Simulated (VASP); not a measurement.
Set up this calculation in VASP 6.6.1, as the native input.

* Task: single point
* Functional: PBE
* Potentials or basis: VASP PAW PBE potentials, release 64 (W_sv, S)
* Cutoff: 500 eV
* k mesh: 8 × 8 × 2
* Occupations: methfessel-paxton, width 0.2 eV
* Spin: no spin polarisation
* Dipole correction: no
* Further INCAR settings: ALGO = Normal; EDIFF = 1e-06; NBANDS = 35

The structure of WS2 lies in POSCAR:

```
WS2
1.0
    3.1800000000      0.0000000000      0.0000000000
   -1.5900000000      2.7539610000      0.0000000000
    0.0000000000      0.0000000000     12.5000000000
W S
2 4
Direct
    0.3333333333      0.6666666667      0.2500000000
    0.6666666667      0.3333333333      0.7500000000
    0.3333333333      0.6666666667      0.6250000000
    0.6666666667      0.3333333333      0.1250000000
    0.3333333333      0.6666666667      0.8750000000
    0.6666666667      0.3333333333      0.3750000000
```

One way to write it, as run:

INCAR

```
PREC = Accurate ; ENCUT = 500
EDIFF = 1E-6 ; ISMEAR = 1
SIGMA = 0.2 ; LREAL = False
LASPH = True ; NELM = 120
ALGO = Normal ; ISIF = 2
LWAVE = False ; LCHARG = False
GGA = PE ; NBANDS = 35
GGA_COMPAT = False
```

KPOINTS

```
regular mesh
0
Gamma
  8 8 2
```

Potentials or basis: VASP PAW PBE potentials, release 64 (W_sv, S).

Launch:

```bash
$ cat potpaw_PBE.64/W_sv/POTCAR potpaw_PBE.64/S/POTCAR > POTCAR
$ mpirun -np 1 vasp_std > vasp.out
```

Results of the run:

The pressure is 2.2 GPa and the largest force is 0.132 eV/Å. The band gap on the k mesh is 1.20 eV (least direct gap 2.19 eV).

Caveat: spin-orbit coupling is left out, which moves the levels of the heavy elements; this functional lacks dispersion, which binds layers or chains, so the pressure and a relaxed spacing across them are unreliable.

Run time: 59 s on 1 thread of Intel(R) Xeon(R) Processor (Emerald Rapids), on a shared host, peak memory 0.24 GiB.
